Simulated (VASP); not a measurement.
GeB4P, 6 atoms in the cell. Symmetry: P4/mmm, No. 123, tetragonal system. The conventional cell has a = 2.818 Å, b = 2.818 Å, c = 7.432 Å, α = 90.00°, β = 90.00°, γ = 90.00°. Within 3.4 Å of Ge (site symmetry 4/mmm) lie 8 B at 2.59 Å and 4 Ge at 2.82 Å. Within 2.6 Å of B (site symmetry 2mm) lie 4 B at 1.99 Å and 2 P at 2.09 Å and 2 Ge at 2.59 Å. P (site symmetry 4/mmm) has 8 B at 2.09 Å and 4 P at 2.82 Å within 2.9 Å. The cell was generated, and may not be a known phase.

| Quantity | Value |
| --- | --- |
| Program | VASP 6.6.1 |
| Task | single point |
| Functional | PBE |
| Potentials or basis | VASP PAW PBE potentials, release 64 (Ge_d, B, P) |
| Cutoff | 520 eV |
| k mesh | 14 × 14 × 6 |
| Occupations | gaussian, width 0.1 eV |
| Spin | no spin polarisation |
| Dipole correction | no |
| Further INCAR settings | ALGO = Normal; EDIFF = 1e-06; NBANDS = 24 |

Potentials or basis: VASP PAW PBE potentials, release 64 (Ge_d, B, P).

Command:

```sh
$ cat potpaw_PBE.64/Ge_d/POTCAR potpaw_PBE.64/B/POTCAR potpaw_PBE.64/P/POTCAR > POTCAR
$ mpirun -np 1 vasp_std > vasp.out
```

Hardware: 1 thread of Intel(R) Xeon(R) Platinum 8559C (Emerald Rapids), with other jobs on the host.

Task: How long does it take, and how much memory?

Result: Run time: 86 s on 1 thread of Intel(R) Xeon(R) Platinum 8559C (Emerald Rapids), on a shared host, peak memory 0.31 GiB. Counts: scf iterations 13, k points 144.
